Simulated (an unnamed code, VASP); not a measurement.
HfN in VASP and in the unnamed code

```xyz
2
Lattice="0.0000 2.4458 2.4458 2.8127 0.0000 2.4458 2.8127 2.4458 0.0000" Properties=species:S:1:pos:R:3 pbc="T T T"
Hf    0.0000    0.0000    0.0000
N     4.2190    3.6687    3.6687
```

Change from the starting cell: strain +0.1500 x Voigt [1, 0, 0, 0, 0, 0], atoms carried along.

Alike in both runs: task single point; functional r2SCAN; k mesh 22 × 22 × 22; occupations gaussian, width 0.15 eV; no spin polarisation.

```csv
,VASP,unnamed code
version,VASP 6.6.1,unnamed code
potentials or method,"VASP PAW PBE potentials, release 64 (Hf_pv, N)","scalar-relativistic, plane waves, PAW"
plane-wave cutoff (eV),520,500
valence electrons in the cell,15,31
```

VASP gave:

| Property | Result |
| --- | --- |
| gap on the k mesh at the Fermi level (eV) | none |
| pressure (GPa) | -23.1 |
| traceless stress, the component that is largest in VASP (GPa) | -16.23 |

Problem. What did the unnamed code give for the same quantities?

Solution. gap on the k mesh at the Fermi level (eV): none; pressure (GPa): -21.8; traceless stress, the component that is largest in VASP (GPa): -16.06.

VASP's potentials were made for PBE, not for r2SCAN. A gap of «none» marks a metal or a gap that the smearing closes. The functional is the same, so the differences come from potentials, cutoffs and numerics. VASP's potentials hold 15 valence electrons a cell and the unnamed code's 31, so a difference there can come from the potentials and not from the codes.

Neither program's run includes spin-orbit coupling.

Run times:

|  | VASP | unnamed code |
| --- | --- | --- |
| wall time | not given | 47 s |
| run on | 1 core | 1 thread |
| processor | Intel Xeon Platinum 8259CL (Skylake/Cascade Lake) | Intel Xeon 6975P-C (Granite Rapids) |
| launch command | `mpirun -np 1 vasp_std > vasp.out` | `dft run input.yaml --threads 1 --pin off --max-ram 2560MiB --backend cpu --events-out ev --progress --plain --runs-dir out` |

Each time is that of a single run on a shared host, so it is rough. A run may also have computed things that aren't shown. The unnamed code was a development build. These times show the scale of the cost.
